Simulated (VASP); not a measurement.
Here is a VASP 6.6.1 calculation.

Contents of INCAR:

```
ALGO     = Normal         # electronic algorithm
EDIFF    = 1E-6           # SCF threshold, eV
ENCUT    = 600            # plane-wave cutoff, eV
GGA      = PS             # functional
GGA_COMPAT= F            
ISIF     = 2              # what is computed and relaxed
ISMEAR   = 0              # smearing method
LASPH    = T              # aspherical terms in the spheres
LCHARG   = F              # write CHGCAR
LREAL    = F              # projectors in reciprocal space
LWAVE    = F              # write WAVECAR
NBANDS   = 15             # bands
NELM     = 120            # most SCF steps
PREC     = Accurate       # precision mode
SIGMA    = 0.02           # smearing width, eV
```

Contents of KPOINTS:

```
k-points
0
Gamma
  8 8 8
```

Contents of POSCAR:

```
MgF2
1.0
    0.0000000000      2.6669115167      2.6669115167
    2.6669115167      0.0000000000      2.6669115167
    2.6669115167      2.6669115167      0.0000000000
Mg F
1 2
Direct
    0.0000000000      0.0000000000      0.0000000000
    0.2500000000      0.2500000000      0.2500000000
    0.7500000000      0.7500000000      0.7500000000
```

Potentials or basis: VASP PAW PBE potentials, release 64 (Mg, F).

Command:

```sh
$ cat potpaw_PBE.64/Mg/POTCAR potpaw_PBE.64/F/POTCAR > POTCAR
$ mpirun -np 1 vasp_std > vasp.out
```

Q: Predict the pressure.

A: -16.6 GPa.

Q: What does it give for the band gap on the k mesh?

A: 4.85 eV (least direct gap 5.34 eV).

Caveat: the cell differs from its parent crystal (Cd replaced by Mg, lengths x 0.993, strained); the cell stands under tension; the PAW data sets were made with another functional, which shifts forces and pressure a little. A k mesh can miss the band edges.

Run time: the PBEsol single point behind this (3 atoms in its input) needed 12 s of wall time on one MPI rank of Intel Xeon Platinum 8488C (Sapphire Rapids). The host was shared with other jobs, which can slow a run.
